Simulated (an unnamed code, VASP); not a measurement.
## One calculation of PbI2, two programs

The input INCAR:

```
ALGO = Normal ; EDIFF = 1E-7
EDIFFG = -0.005 ; ENCUT = 500
GGA = PE ; GGA_COMPAT = F
IBRION = 2 ; ISIF = 3
ISMEAR = -1 ; LASPH = T
LCHARG = F ; LREAL = F
LWAVE = F ; NELM = 120
NELMIN = 4 ; NSW = 100
PREC = Accurate ; SIGMA = 0.03
```

The input KPOINTS:

```
k-points
0
Gamma
  11 11 6
```

File POSCAR:

```
PbI2
1.0
    4.1649823397      0.0000000000      0.0000000000
   -2.0824911699      3.6069805125      0.0000000000
    0.0000000000      0.0000000000      6.6639717436
Pb I
1 2
Direct
    0.0000000000      0.0000000000      0.0000000000
    0.3333333333      0.6666666667      0.2500000000
    0.6666666667      0.3333333333      0.7500000000
```

Input for the unnamed code:

```yaml
crystal:
  lattice:
    - [4.1649823397, 0.0, 0.0]
    - [-2.0824911699, 3.6069805125, 0.0]
    - [0.0, 0.0, 6.6639717436]
  atoms:
    - { symbol: Pb, position: [0.0, 0.0, 0.0] }
    - { symbol: I, position: [0.3333333333, 0.6666666667, 0.25] }
    - { symbol: I, position: [0.6666666667, 0.3333333333, 0.75] }
kpoints:
  mp_grid: { grid: [11, 11, 6] }
scf:
  occupations: { method: fermi_dirac, width: 0.03 }
hamiltonian:
  xc: pbe
  pseudopotentials: { kind: paw }
output:
  forces: true
  stress: true
relax:
  f_tol: 0.005
  max_steps: 80
  cell: {}
```

Alike in both runs: task relaxation of cell and atoms; functional PBE; k mesh 11 × 11 × 6; occupations fermi-dirac, width 0.03 eV; no spin polarisation.

|  | VASP | unnamed code |
| --- | --- | --- |
| version | VASP 6.6.1 | unnamed code |
| potentials or method | VASP PAW PBE potentials, release 64 (Pb_d, I) | PAW with the unnamed code's default frozen-core files, scalar-relativistic |
| plane-wave cutoff (eV) | 500 | 420 |
| valence electrons in the cell | 28 | 48 |

The unnamed code gave:

```
relaxed volume (Å³/atom)                                        : 49.57
relaxed length of the cell vector where the two differ most in proportion (Å) : 7.850
```

Question: Estimate VASP's values.

Answer: Relaxed volume (Å³/atom): 48.45; relaxed length of the cell vector where the two differ most in proportion (Å): 7.693.

VASP's potentials hold 28 valence electrons a cell and the unnamed code's 48, so a difference there can come from the potentials and not from the codes.

Neither program's run includes spin-orbit coupling. Noted on VASP's run: the volume moved by over 15 %.

How long it took:

|  | unnamed code | VASP |
| --- | --- | --- |
| wall time | 185 s | not given |
| run on | 1 thread | 1 core |
| processor | not recorded | Intel Xeon 6975P-C (Granite Rapids) |
| launch command | `dft run input.yaml --threads 1 --pin off --max-ram 3072MiB --backend cpu --events-out ev --progress --plain --runs-dir out` | `mpirun -np 1 vasp_std > vasp.out` |

Each time is that of a single run on a host shared with other jobs, which can slow it. The unnamed code's time covers its whole relaxation, of 14 steps. The unnamed code was a development build.
